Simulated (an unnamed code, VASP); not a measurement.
## LuSi2Ge3: VASP beside the unnamed code

Contents of INCAR:

```
PREC     = Accurate       # precision mode
ENCUT    = 600            # plane-wave cutoff, eV
EDIFF    = 1E-6           # SCF threshold, eV
ISMEAR   = 0              # smearing method
SIGMA    = 0.1            # smearing width, eV
LREAL    = F              # projectors in reciprocal space
LASPH    = T              # aspherical terms in the spheres
NELM     = 80             # most SCF steps
ALGO     = Normal         # electronic algorithm
ISIF     = 3              # what is computed and relaxed
LWAVE    = F              # write WAVECAR
LCHARG   = F              # write CHGCAR
GGA      = PE             # functional
IBRION   = 2              # ionic algorithm
NSW      = 90             # ionic steps
EDIFFG   = -0.04          # ionic threshold
```

KPOINTS

```
Automatic mesh
0
Gamma
  6 6 2
```

POSCAR

```
LuSi2Ge3
1.0
    3.9936204000      0.0000000000      0.0000000000
   -1.9968102000      3.4585767200      0.0000000000
    0.0000000000      0.0000000000      8.6821461700
Lu Si Ge
1 2 3
Direct
    0.0000000000      0.0000000000      0.0000000000
    0.0000000000      0.0000000000      0.6449149400
    0.0000000000      0.0000000000      0.3550850600
    0.5016918200      0.0000000000      0.0000000000
    0.0000000000      0.5016918200      0.0000000000
    0.4983081800      0.4983081800      0.0000000000
```

Input for the unnamed code:

```yaml
crystal:
  lattice:
    - [3.9936204, 0.0, 0.0]
    - [-1.9968102, 3.45857672, 0.0]
    - [0.0, 0.0, 8.68214617]
  atoms:
    - { symbol: Lu, position: [0.0, 0.0, 0.0] }
    - { symbol: Si, position: [0.0, 0.0, 0.64491494] }
    - { symbol: Si, position: [0.0, 0.0, 0.35508506] }
    - { symbol: Ge, position: [0.50169182, 0.0, 0.0] }
    - { symbol: Ge, position: [0.0, 0.50169182, 0.0] }
    - { symbol: Ge, position: [0.49830818, 0.49830818, 0.0] }
basis:
  ecutwfc: 420
kpoints:
  mp_grid: { grid: [6, 6, 2] }
hamiltonian:
  xc: pbe
scf:
  occupations: { method: gaussian, width: 0.1 }
  lower_state_search: "off"
output:
  forces: true
  stress: true
  eigenvalues: true
relax:
  adjacent_minimum: "off"
  f_tol: 0.04
  max_steps: 70
  cell: { stress_tol: 0.4 }
```

Alike in both runs: task relaxation of cell and atoms; functional PBE; k mesh 6 × 6 × 2; occupations gaussian, width 0.1 eV; no spin polarisation.

|  | VASP | unnamed code |
| --- | --- | --- |
| version | VASP 6.6.1 | unnamed code |
| potentials or method | VASP PAW PBE potentials, release 64 (Lu, Si, Ge_d) | scalar-relativistic, plane waves, PAW |
| plane-wave cutoff (eV) | 600 | 420 |
| valence electrons in the cell | 75 | 75 |

|  | VASP | unnamed code | unnamed code less VASP |
| --- | --- | --- | --- |
| gap on the k mesh at the Fermi level, each at its own relaxed structure (eV) | none | none | - |
| relaxed volume (Å³/atom) | 33.64 | 33.58 | -0.062 |
| relaxed length of the cell vector where the two differ most in proportion (Å) | 7.476 | 7.463 | -0.0131 |

A gap of «none» marks a metal or a gap that the smearing closes.

The k mesh is coarse, so the values compare programs but aren't converged. Neither program's run includes spin-orbit coupling. Noted on VASP's run: the volume moved by over 15 %.

How long it took:

- unnamed code: 159 s of wall time on 1 thread of an Arm Neoverse V2, started by `dft run input.yaml --threads 1 --pin off --max-ram 2560MiB --backend cpu --events-out ev --progress --plain --runs-dir out`.

Each run was timed once on a shared host, so it is rough. The unnamed code's time covers its whole relaxation, of 15 steps. The unnamed code was a development build. These times show the scale of the cost.
